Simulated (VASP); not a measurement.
# ErC3 in VASP: a series of runs

Runs on ErC3. Level: PBE. Tasks: relaxation of shape and atoms at fixed volume, relaxation of cell and atoms, single point.

Everything below comes from runs of VASP 6.6.1. Logs are shortened: lines on timing, memory, paths and dates and some standing lists are left out, and cuts for length are marked.

## (1) The cell of the first run

It takes space group C2/m (No. 12, monoclinic). The conventional cell has a = 5.977 Å, b = 3.440 Å, c = 5.492 Å, α = 90.00°, β = 111.33°, γ = 90.00°. Within 3.1 Å of Er (site symmetry 2/m) lie 6 C at 2.36 Å. Within 1.7 Å of C (site symmetry 2/m) lie 2 C at 1.28 Å. C (site symmetry m) has 1 C at 1.28 Å within 1.7 Å.

## (2) Relaxation of shape and atoms at fixed volume, PBE (13.15 Å³/atom)

Contents of INCAR:

```
SYSTEM = ErC3
PREC = Accurate
ENCUT = 600
EDIFF = 1E-7
ISMEAR = 0
SIGMA = 0.1
LREAL = .False.
LASPH = .True.
NELM = 200
ALGO = Normal
ISIF = 4
LWAVE = .False.
LCHARG = .False.
GGA = PE
IBRION = 2
NSW = 50
EDIFFG = -0.01
GGA_COMPAT = .False.
NELMIN = 4
LMAXMIX = 6
```

Contents of KPOINTS:

```
Automatic mesh
0
Gamma
  12 12 8
  0 0 0
```

Contents of POSCAR:

```
ErC3
1.0
    2.9882309000     -1.7200547472      0.0278813022
    2.9882309000      1.7200547472      0.0278813022
   -2.0454817883      0.0000000000      5.0965060949
Er C
1 3
Direct
    0.0000000000      0.0000000000      0.5000000000
    0.5000000000      0.5000000000      0.0000000000
    0.5839925317      0.5839925317      0.2508684676
    0.4160074683      0.4160074683      0.7491315324
```

Potentials or basis: VASP PAW PBE potentials, release 64 (Er_3, C), 4f in core.

Run with:

```sh
$ cat potpaw_PBE.64/Er_3/POTCAR potpaw_PBE.64/C/POTCAR > POTCAR
$ mpirun -np 1 vasp_std > vasp.out
```

OUTCAR:

```text
SYSTEM = ErC3
   PREC = Accurate
   ENCUT = 600
   EDIFF = 1E-7
   ISMEAR = 0
   LREAL = .False.
   LASPH = .True.
   NELM = 200
   ISIF = 4
   GGA = PE
   IBRION = 2
   NSW = 50
   EDIFFG = -0.01
   NELMIN = 4

 ion  position               nearest neighbor table
   1  0.000  0.000  0.500-   3 2.36   4 2.36   3 2.36   3 2.36   4 2.36   4 2.36
   2  0.500  0.500  0.000-   3 1.28   4 1.28
   3  0.584  0.584  0.251-   2 1.28   1 2.36   1 2.36   1 2.36
   4  0.416  0.416  0.749-   2 1.28   1 2.36   1 2.36   1 2.36

  LATTYP: Found a base centered monoclinic cell.
 ALAT       =     5.9767219372
 B/A-ratio  =     0.5755846651
 C/A-ratio  =     0.9188420929
 COS(beta)  =    -0.3637954996

  Lattice vectors:

 A1 = (   2.9882309000,  -1.7200547472,   0.0278813022)
 A2 = (   2.9882309000,   1.7200547472,   0.0278813022)
 A3 = (  -2.0454817883,   0.0000000000,   5.0965060949)

Analysis of symmetry for initial positions (statically):
=====================================================================
 Subroutine PRICEL returns:
 Original cell was already a primitive cell.

 Routine SETGRP: Setting up the symmetry group for a
 base centered monoclinic supercell.

 Subroutine GETGRP returns: Found  4 space group operations
 (whereof  4 operations were pure point group operations)
 out of a pool of  4 trial point group operations.

The static configuration has the point symmetry C_2h.

Analysis of symmetry for dynamics (positions and initial velocities):
=====================================================================
 Subroutine PRICEL returns:
 Original cell was already a primitive cell.

 Routine SETGRP: Setting up the symmetry group for a
 base centered monoclinic supercell.

 Subroutine GETGRP returns: Found  4 space group operations
 (whereof  4 operations were pure point group operations)
 out of a pool of  4 trial point group operations.

The dynamic configuration has the point symmetry C_2h.

 Subroutine INISYM returns: Found  4 space group operations
 (whereof  4 operations are pure point group operations),
 and found     1 'primitive' translations

----------------------------------------------------------------------------------------

                                     Primitive cell

  volume of cell :      52.5875

  direct lattice vectors                    reciprocal lattice vectors
     2.988230900 -1.720054747  0.027881302     0.166698836 -0.290688422  0.066904547
[... 112 lines left out ...]
  Fermi-wavevector in a.u.,A,eV,Ry     =   1.205555  2.278169 19.774216  1.453364
  Thomas-Fermi vector in A             =   2.341248
   LORBIT       =      0    0 simple, 1 ext, 2 COOP (PROOUT), +10 PAW based schemes
   GGA     = PE    functional components
   LHFCALC =     F    Hartree Fock is set to
   AEXX    =    0.0000 exact exchange contribution
   IVDW    =     0    specifies the selected vdW correction
   LEPSILON=     F    determine dielectric tensor
   LRPA    =     F    only Hartree local field effects (RPA)
 conjugate gradient relaxation of ions
 non-spin polarized calculation
 Gauss-broadening in eV      SIGMA  =   0.10
  energy-cutoff  :      600.00
  volume of cell :       52.59
 maximum number of plane-waves:      1771
   NGX = 13   NGY = 13   NGZ = 21

--------------------------------------- Ionic step        1  -------------------------------------------

 number of electron      21.0000001 magnetization

 Free energy of the ion-electron system (eV)
  ---------------------------------------------------
  ext. energy  EPLUGINS =         0.00000000
  ---------------------------------------------------
  free energy    TOTEN  =       -30.82417384 eV

  energy without entropy =      -30.81470710  energy(sigma->0) =      -30.81944047

------------------------ aborting loop because EDIFF is reached ----------------------------------------

  FORCE on cell =-STRESS in cart. coord.  units (eV):
  Direction    XX          YY          ZZ          XY          YZ          ZX
  --------------------------------------------------------------------------------------
  -------------------------------------------------------------------------------------
  Total        5.0621097      5.0536509      7.3425422      0.0000000      0.0000000     -0.0250603
  in kB      154.2268141    153.9690995    223.7045326      0.0000000      0.0000000     -0.7635101
  external PRESSURE =     177.3001487 kB  Pullay stress =       0.0000000 kB
[... 177 lines left out ...]
--------------------------------------- Ionic step        6  -------------------------------------------

 number of electron      21.0000001 magnetization

 Free energy of the ion-electron system (eV)
  ---------------------------------------------------
  ext. energy  EPLUGINS =         0.00000000
  ---------------------------------------------------
  free energy    TOTEN  =       -30.83327523 eV

  energy without entropy =      -30.82404389  energy(sigma->0) =      -30.82865956

 E-fermi :   2.7258     XC(G=0): -10.3843

 val. band max:        2.7255233163   @ k =   0.4167   0.2500   0.2500
 cond. band min:       2.7276438794   @ k =   0.2500   0.0833   0.3750
 fundamental gap:      0.0021205631
 Fermi energy:         2.7258431905

 k-point     1 :       0.0000    0.0000    0.0000
  band No.  band energies     occupation
      1     -20.3099      2.00000
      2     -19.8435      2.00000
      3     -19.8434      2.00000
      4     -12.2045      2.00000
      5      -8.5375      2.00000
      6      -3.9949      2.00000
      7       0.3854      2.00000
      8       0.3960      2.00000
      9       0.8196      2.00000
     10       1.8226      2.00000
     11       1.8479      2.00000
     12       6.1335      0.00000
     13       7.6998      0.00000
     14       7.7507      0.00000
[... 377 lines left out ...]
      1     -20.5401      2.00000
      2     -20.1337      2.00000
      3     -20.1297      2.00000
      4     -11.4685      2.00000
      5      -8.6542      2.00000
      6      -2.2972      2.00000
      7      -1.4429      2.00000
      8      -1.0771      2.00000
      9      -0.7031      2.00000
     10       2.2723      2.00000
     11       2.7240      1.02134
     12       5.2996      0.00000
     13       7.4304      0.00000
     14       8.5732      0.00000

 [... further k-points ...]

------------------------ aborting loop because EDIFF is reached ----------------------------------------

  FORCE on cell =-STRESS in cart. coord.  units (eV):
  Direction    XX          YY          ZZ          XY          YZ          ZX
  --------------------------------------------------------------------------------------
  -------------------------------------------------------------------------------------
  Total        5.2895750      5.2744522      5.2462460      0.0000000      0.0000000      0.0007590
  in kB      161.1569782    160.6962326    159.8368777      0.0000000      0.0000000      0.0231248
  external PRESSURE =     160.5633628 kB  Pullay stress =       0.0000000 kB
[... 19 lines left out ...]
  FREE ENERGIE OF THE ION-ELECTRON SYSTEM (eV)
  ---------------------------------------------------
  free  energy   TOTEN  =       -30.8332752337 eV

  energy  without entropy=      -30.8240438875  energy(sigma->0) =      -30.82865956

 reached required accuracy - stopping structural energy minimisation
```

OSZICAR:

```text
N       E                     dE             d eps       ncg     rms          rms(c)
DAV:   1     0.919058409767E+02    0.91906E+02   -0.10937E+04 13412   0.164E+03
DAV:   2    -0.277747532430E+02   -0.11968E+03   -0.11782E+03 15400   0.446E+02
DAV:   3    -0.342749702263E+02   -0.65002E+01   -0.64123E+01 13826   0.797E+01
[... 51 lines left out ...]
DAV:   3    -0.308333385119E+02    0.16395E-03   -0.40219E-04 13814   0.161E-01    0.899E-02
DAV:   4    -0.308332764350E+02    0.62077E-04   -0.67644E-05 15394   0.944E-02    0.199E-02
DAV:   5    -0.308332750105E+02    0.14245E-05   -0.65317E-06 14360   0.244E-02    0.648E-03
DAV:   6    -0.308332751769E+02   -0.16646E-06   -0.34912E-07  9460   0.576E-03    0.244E-03
DAV:   7    -0.308332752337E+02   -0.56754E-07   -0.41319E-08  6760   0.371E-03
   6 F= -.30833275E+02 E0= -.30828660E+02  d E =-.184456E-02
```

CONTCAR:

```text
ErC3
   1.00000000000000
     2.9740384091062451   -1.7112589480714955    0.0275858584144771
     2.9740384091062451    1.7112589480714955    0.0275858584144771
    -2.0367472086873040    0.0000000000000000    5.1475308925639780
  Er              C
     1     3
Direct
     0.0000000000000000    0.0000000000000000    0.5000000000000000
     0.5000000000000000    0.5000000000000000    0.0000000000000000
     0.5838167902731863    0.5838167902731863    0.2502559373477117
     0.4161832097268137    0.4161832097268137    0.7497440626522883

  0.00000000E+00  0.00000000E+00  0.00000000E+00
  0.00000000E+00  0.00000000E+00  0.00000000E+00
  0.00000000E+00  0.00000000E+00  0.00000000E+00
  0.00000000E+00  0.00000000E+00  0.00000000E+00
```

It took 11 min on 1 thread of AMD EPYC 9R45 (Zen 5), shared host; peak memory 0.4 GiB.

Results:

```yaml
Free_energy: -30.8333 eV
Energy_gained_by_relaxing: 2.3 meV/atom
Ionic_steps: 6
Pressure_after_relaxing: 16.1 GPa
Largest_force_after_relaxing: 0.004 eV/Å
Band_gap_on_the_k_mesh: zero (an odd number of electrons rules out a gap without spin polarisation)
```

Forces on the atoms (eV/Å):
```
Er   0.000  0.000  0.000
C    0.000  0.000  0.000
C    0.001  0.000 -0.004
C   -0.001  0.000  0.004
```

The path:
```
step  energy change (eV)  largest force (eV/Å)  pressure (GPa)  volume (Å³)
   1              0.0000                0.6469           17.73        52.59
   2              0.1347                3.0180           11.16        52.59
   3             -0.0072                0.1223           16.35        52.59
   4             -0.0073                0.0943           16.40        52.59
   5             -0.0084                0.0628           16.28        52.59
   6             -0.0091                0.0039           16.06        52.59
```

Final structure:
```
CELL_PARAMETERS angstrom
2.97404 -1.71126 0.02759
2.97404 1.71126 0.02759
-2.03675 0.00000 5.14753
ATOMIC_POSITIONS crystal
Er 0.00000 0.00000 0.50000
C 0.50000 0.50000 0.00000
C 0.58382 0.58382 0.25026
C 0.41618 0.41618 0.74974
```

Caveat: spin-orbit coupling is left out, which moves the levels of the heavy elements; the 4f electrons are frozen in the core, so they carry no moment and show no levels; an odd number of electrons without spin polarisation forces a metal; a magnetic or distorted state may lie lower. Spin polarisation is off, so any magnetic state and its effect on volume and gap are missing.

(Continued in part 2 of 2.)

The gap in the log of VASP goes by the Fermi energy; the results here count the filled bands.